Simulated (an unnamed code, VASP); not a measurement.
One calculation of Bi2Se3, two programs

```xyz
5
Lattice="2.0750 1.1980 9.4233 -2.0750 1.1980 9.4233 0.0000 -2.3960 9.4233" Properties=species:S:1:pos:R:3 pbc="T T T"
Bi    0.0000    0.0000   11.3407
Bi    0.0000    0.0000   16.9292
Se    0.0000    0.0000    0.0000
Se    0.0000    0.0000    5.9351
Se    0.0000    0.0000   22.3349
```

Alike in both runs: functional PBE; dispersion D3(BJ); k mesh 6 × 6 × 6; occupations gaussian, width 0.1 eV; no spin polarisation.

The unnamed code relaxed the structure, and its values are those at the end. VASP's run is a single point on that final structure, the one shown.

```csv
,VASP,unnamed code
version,VASP 6.6.1,unnamed code
potentials or method,"VASP PAW PBE potentials, release 64 (Bi_d, Se)","scalar-relativistic, plane waves, PAW"
plane-wave cutoff (eV),500,420
valence electrons in the cell,48,78
```

```tsv
	VASP	unnamed code	unnamed code less VASP
gap on the k mesh at the Fermi level (eV)	0.13	0.14	+0.003
least direct gap on the mesh (eV)	0.13	0.14	+0.003
pressure (GPa)	0.0	0.0	-0.03
rms of the force components (eV/Å)	0.008	0.006	-0.0026
```

VASP's potentials hold 48 valence electrons a cell and the unnamed code's 78, so a difference there can come from the potentials and not from the codes.

Neither program's run includes spin-orbit coupling.

How long it took:

|  | unnamed code | VASP |
| --- | --- | --- |
| wall time | 12 s | not given |
| run on | 4 threads | 1 core |
| processor | AMD EPYC 7R13 (Zen 3) | Intel Xeon 8259CL |
| launch command | `dft run input.yaml --threads 4 --pin off --max-ram 10240MiB --backend cpu --events-out ev --progress --plain --runs-dir out` | `mpirun -np 1 vasp_std > vasp.out` |

Each time is that of a single run on a host shared with other jobs, which can slow it. The unnamed code's time covers its whole relaxation, of 5 steps. The unnamed code was a development build. These times show the scale of the cost.
